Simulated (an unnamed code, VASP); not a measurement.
One calculation of InSb3, two programs

INCAR

```
ALGO = Normal ; EDIFF = 1E-6
ENCUT = 520 ; GGA = PE
ISIF = 2 ; ISMEAR = 0
LASPH = True ; LCHARG = False
LREAL = False ; LWAVE = False
NBANDS = 22 ; NELM = 80
PREC = Accurate ; SIGMA = 0.15
```

The input KPOINTS:

```
k-points
0
Gamma
  10 10 10
```

File POSCAR:

```
InSb3
1.0
    4.8562819367      0.0000000000      0.0000000000
    0.0000000000      4.8562819367      0.0000000000
    0.0000000000      0.0000000000      4.8562819367
In Sb
1 3
Direct
    0.0000000000      0.0000000000      0.0000000000
    0.5000000000      0.0000000000      0.5000000000
    0.0000000000      0.5000000000      0.5000000000
    0.5000000000      0.5000000000      0.0000000000
```

Input for the unnamed code:

```yaml
crystal:
  lattice:
    - [4.8562819367, 0.0, 0.0]
    - [0.0, 4.8562819367, 0.0]
    - [0.0, 0.0, 4.8562819367]
  atoms:
    - { symbol: In, position: [0.0, 0.0, 0.0] }
    - { symbol: Sb, position: [0.5, 0.0, 0.5] }
    - { symbol: Sb, position: [0.0, 0.5, 0.5] }
    - { symbol: Sb, position: [0.5, 0.5, 0.0] }
basis:
  ecutwfc: 420
kpoints:
  mp_grid: { grid: [10, 10, 10] }
hamiltonian:
  xc: pbe
  pseudopotentials: { kind: paw, paw: { folder: soft_1 } }
scf:
  occupations: { method: gaussian, width: 0.15 }
output:
  forces: true
  stress: true
  eigenvalues: true
```

Alike in both runs: task single point; functional PBE; k mesh 10 × 10 × 10; occupations gaussian, width 0.15 eV; no spin polarisation.

|  | VASP | unnamed code |
| --- | --- | --- |
| version | VASP 6.6.1 | unnamed code |
| potentials or method | VASP PAW PBE potentials, release 64 (In_d, Sb) | scalar-relativistic, plane waves, PAW |
| plane-wave cutoff (eV) | 520 | 420 |
| valence electrons in the cell | 28 | 58 |

|  | VASP | unnamed code | unnamed code less VASP |
| --- | --- | --- | --- |
| gap on the k mesh at the Fermi level (eV) | none | none | - |
| pressure (GPa) | -1.3 | -1.3 | +0.09 |

A gap of «none» marks a metal or a gap that the smearing closes. The functional is the same, so the differences come from potentials, cutoffs and numerics. VASP's potentials hold 28 valence electrons a cell and the unnamed code's 58, so a difference there can come from the potentials and not from the codes.

Spin-orbit coupling is off throughout.

How long it took:

|  | unnamed code | VASP |
| --- | --- | --- |
| wall time | 13 s | not given |
| run on | 2 threads | 1 core |
| processor | Arm Neoverse N1 | Intel Xeon 6975P-C (Granite Rapids) |
| launch command | `dft run input.yaml --threads 2 --pin off --max-ram 4096MiB --backend cpu --events-out ev --progress --plain --runs-dir out` | `mpirun -np 1 vasp_std > vasp.out` |

Each run was timed once on a shared host, so it is rough. A run may also have computed things that aren't shown. The unnamed code was a development build. These times show the scale of the cost.
